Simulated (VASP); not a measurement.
A run of VASP 6.6.1 is set up as follows.

File POSCAR:

```
Pt
1.0
    2.7606656158      0.0000000000      0.0000000000
   -1.3803328079      2.3908065546      0.0000000000
    0.0000000000      0.0000000000      4.7921340000
Pt
2
Direct
    0.6666666700      0.3333333300      0.7500000000
    0.3333333300      0.6666666700      0.2500000000
```

INCAR.step1

```
PREC = Accurate
ENCUT = 550
ISMEAR = 0
SIGMA = 0.1
LREAL = False
LASPH = True
NELM = 120
NBANDS = 17
GGA = PE
ALGO = Normal
EDIFF = 1E-5
LWAVE = True
LCHARG = False
GGA_COMPAT = False
```

The input INCAR.step2:

```
PREC = Accurate
ENCUT = 550
EDIFF = 1E-6
ISMEAR = 0
SIGMA = 0.1
LREAL = False
LASPH = True
NELM = 120
ALGO = Normal
ISIF = 2
LWAVE = False
LCHARG = False
METAGGA = R2SCAN
LMIXTAU = True
NBANDS = 17
ISTART = 1
GGA_COMPAT = False
```

The input KPOINTS:

```
regular mesh
0
Gamma
  9 9 4
```

Potentials or basis: VASP PAW PBE potentials, release 64 (Pt).

Run with:

```sh
$ cat potpaw_PBE.64/Pt/POTCAR > POTCAR
$ cp INCAR.step1 INCAR
$ mpirun -np 1 vasp_std > vasp.out
$ cp INCAR.step2 INCAR
$ mpirun -np 1 vasp_std > vasp.out
```

What does it give for the pressure?

-5.8 GPa.

What does it give for the band gap on the k mesh?

Zero (bands 10 and 11 overlap by 1.23 eV).

Stress tensor (GPa, compression positive):
```
-6.57  0.00  0.00
 0.00 -6.57  0.00
 0.00  0.00 -4.40
```

Caveat: the cell stands under tension; the PAW data sets were made with another functional, which shifts forces and pressure a little; spin-orbit coupling is left out, which moves the levels of the heavy elements.

Cost: the r2SCAN single point behind this (2 atoms in its input) took 74 s of wall time on one MPI rank of Intel Xeon 8481C. The host was shared with other jobs.
